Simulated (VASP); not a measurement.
Input of a VASP 6.6.1 run:

INCAR

```
PREC = Accurate
ENCUT = 420
EDIFF = 1E-6
ISMEAR = -1
SIGMA = 0.01
LREAL = Auto
LASPH = T
NELM = 120
ALGO = Normal
ISIF = 2
LWAVE = F
LCHARG = F
GGA = CA
NBANDS = 84
NELECT = 128.0
GGA_COMPAT = F
```

KPOINTS

```
Automatic mesh
0
Gamma
  1 1 1
  0.25 0.25 0.25
```

Contents of POSCAR:

```
B15P16
1.0
   -4.5480984036      4.5480984036     -4.5480984036
    4.5480984036      4.5480984036      4.5480984036
    4.5480984036     -4.5480984036     -4.5480984036
B P
15 16
Direct
    0.0028835753     -0.0008578521      0.0033966700
    0.0031372532      0.2523334553      0.7502544053
   -0.0022657465      0.5002463142      0.4994128183
   -0.0022312418      0.7481747967      0.2513911408
    0.2511402581      0.0002791474      0.7515919627
    0.2508565932      0.2469764820      0.4992235420
    0.2509145983      0.7479830688     -0.0019429944
    0.5041903486      0.0014904661      0.5047074927
    0.4989111682      0.2469651420      0.2513641905
    0.4988739176      0.5002806294     -0.0016810724
    0.5040640516      0.7533157025      0.7523564342
    0.7506317874      0.0001759022      0.2513580671
    0.7500257890      0.2524754030      0.0035282474
    0.7508627819      0.5002245930      0.7512287378
    0.7521363688      0.7535390586      0.5046516503
    0.0018101189      0.0005473122      0.7517482848
    0.0003864581      0.2496988454      0.5005458559
    0.0035285068      0.5003689343      0.2515893297
    0.0005355672      0.7493733458      0.0007775852
    0.2510219755     -0.0001374799      0.5019157506
    0.2510692492      0.2529878228      0.2515226701
    0.2508782813      0.5001466393      0.0041805827
    0.2509483812      0.7504998151      0.7509691132
    0.5011761922     -0.0001799069      0.2513734729
    0.5002464340      0.2499068155      0.0010742889
    0.5012720135      0.5002189119      0.7511073977
    0.4981270125      0.7473339687      0.4984488257
    0.7512690267      0.0006187228      0.0020920598
    0.7513703770      0.2510236744      0.7517854525
    0.7505971871      0.5002751274      0.5017968323
    0.7505053921      0.7506836663      0.2513592103
```

Potentials or basis: VASP PAW LDA potentials, release 64 (B, P).

Command:

```bash
$ cat potpaw_LDA.64/B/POTCAR potpaw_LDA.64/P/POTCAR > POTCAR
$ mpirun -np 1 vasp_std > vasp.out
```

(1) Estimate the largest force.

Results:

(1) 0.138 eV/Å.

Caveat: the k points lie up to 0.98 Å⁻¹ apart, too coarse for converged energies, forces and pressures; the cell carries a net charge on a neutralising background, which shifts energy and pressure.

Timing: the LDA single point behind this (31 atoms in its input) needed 43 s (wall time) on one MPI rank of Intel Xeon 8481C. The host was shared, so the time is rough.
